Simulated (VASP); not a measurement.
Write the native input for VASP 6.6.1 that does the following.

```yaml
Task: single point
Functional: PBE
Dispersion: D3(BJ)
Potentials_or_basis: VASP PAW PBE potentials, release 64 (C, O)
Cutoff: 520 eV
k_mesh: 6 × 4 × 1
Occupations: gaussian, width 0.05 eV
Spin: no spin polarisation
Dipole_correction: yes
Further_INCAR_settings: LREAL = Auto; ALGO = Normal; EDIFF = 1e-06; NBANDS = 72
```

The structure of C25O lies in POSCAR:

```
C25O
1.0
    4.9311586502      0.0000000000      0.0000000000
   -2.4655793251      6.7895556517      0.0000000000
    0.0000000000      0.0000000000     23.7859273492
C O
25 1
Direct
    0.2500000000      0.0000000000      0.1681666618
    0.2500000000      0.5000000000      0.1681666618
    0.7500000000      0.0000000000      0.1681666618
    0.7500000000      0.5000000000      0.1681666618
    0.0000000000      0.0000000000      0.1980626486
    0.0000000000      0.5000000000      0.1980626486
    0.5000000000      0.0000000000      0.1980626486
    0.5000000000      0.5000000000      0.1980626486
    0.0000000000      0.0000000000      0.2578893198
    0.0000000000      0.5000000000      0.2578893198
    0.5000000000      0.0000000000      0.2578893198
    0.5000000000      0.5000000000      0.2578893198
    0.2500000000      0.0000000000      0.2870659527
    0.2500000000      0.5000000000      0.2870659527
    0.7500000000      0.0000000000      0.2870659527
    0.7500000000      0.5000000000      0.2870659527
    0.2500000000      0.0000000000      0.3496842014
    0.2500000000      0.5000000000      0.3496842014
    0.7500000000      0.0000000000      0.3496842014
    0.7500000000      0.5000000000      0.3496842014
    0.0000000000      0.0000000000      0.3756812681
    0.0000000000      0.5000000000      0.3756812681
    0.5000000000      0.0000000000      0.3756812681
    0.5000000000      0.5000000000      0.3756812681
    0.2500000000      0.1250000000      0.5543583462
    0.2500000000      0.1250000000      0.5060104310
```

One way to write it, as run:

INCAR

```
PREC = Accurate
ENCUT = 520
EDIFF = 1E-6
ISMEAR = 0
SIGMA = 0.05
LREAL = Auto
LASPH = T
NELM = 100
ALGO = Normal
ISIF = 2
LWAVE = F
LCHARG = T
LDIPOL = T
IDIPOL = 3
DIPOL = 0.5 0.5 0.293
GGA = PE
IVDW = 12
LELF = T
LVHAR = T
LVACPOTAV = T
NBANDS = 72
```

KPOINTS

```
Automatic mesh
0
Gamma
  6 4 1
```

Potentials or basis: VASP PAW PBE potentials, release 64 (C, O).

The run is started by

```bash
$ cat potpaw_PBE.64/C/POTCAR potpaw_PBE.64/O/POTCAR > POTCAR
$ mpirun -np 1 vasp_std > vasp.out
```

It gave:

The largest force is 3.445 eV/Å. The band gap on the k mesh is zero (bands 53 and 54 overlap by 0.09 eV) and the dispersion energy per atom is -0.111 eV.

Run time: 32 min on 1 thread of Intel(R) Xeon(R) Processor (Emerald Rapids), with other jobs on the host, peak memory 1 GiB.
